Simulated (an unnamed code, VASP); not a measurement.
One calculation of ScNb, two programs

```
Nb Sc
1.0
     3.06564    0.00000    0.00000
    -1.53282    2.65493    0.00000
     0.00000    0.00000    5.07219
Nb Sc
1 1
Cartesian
  0.0276 1.7501 2.5378
  -0.0299 0.0192 0.0009
```

Change from the starting cell: atoms moved at random, drawn with an rms of 0.05 Å.

Alike in both runs: task single point; functional PBE; k mesh 10 × 10 × 5; occupations fermi-dirac, width 0.05 eV; no spin polarisation.

|  | VASP | unnamed code |
| --- | --- | --- |
| version | VASP 6.6.1 | unnamed code |
| potentials or method | VASP PAW PBE potentials, release 64 (Nb_sv, Sc_sv) | unnamed-code PAW |
| plane-wave cutoff (eV) | 520 | 420 |
| valence electrons in the cell | 24 | 24 |

```csv
,VASP,unnamed code,unnamed code less VASP
gap on the k mesh at the Fermi level (eV),none,none,-
pressure (GPa),-0.3,-0.2,+0.12
"traceless stress, the component that is largest in VASP (GPa)",0.39,0.42,+0.029
rms of the force components (eV/Å),0.024,0.024,-0.0004
```

Atom by atom the forces differ by 0.000 eV/Å (rms over components). A gap of «none» marks a metal or a gap that the smearing closes. The functional is the same, so the differences come from potentials, cutoffs and numerics.

Run times:

|  | VASP | unnamed code |
| --- | --- | --- |
| wall time | not given | 30 s |
| run on | 1 core | 2 threads |
| processor | Intel Xeon Platinum 8375C (Ice Lake) | AMD EPYC (Zen 3) |
| launch command | `mpirun -np 1 vasp_std > vasp.out` | `dft run input.yaml --threads 2 --pin off --max-ram 5120MiB --backend cpu --events-out ev --progress --plain --runs-dir out` |

Each time is that of a single run on a shared host, so it is rough. A time includes anything else that the run computed. The unnamed code was a development build. These times show the scale of the cost.
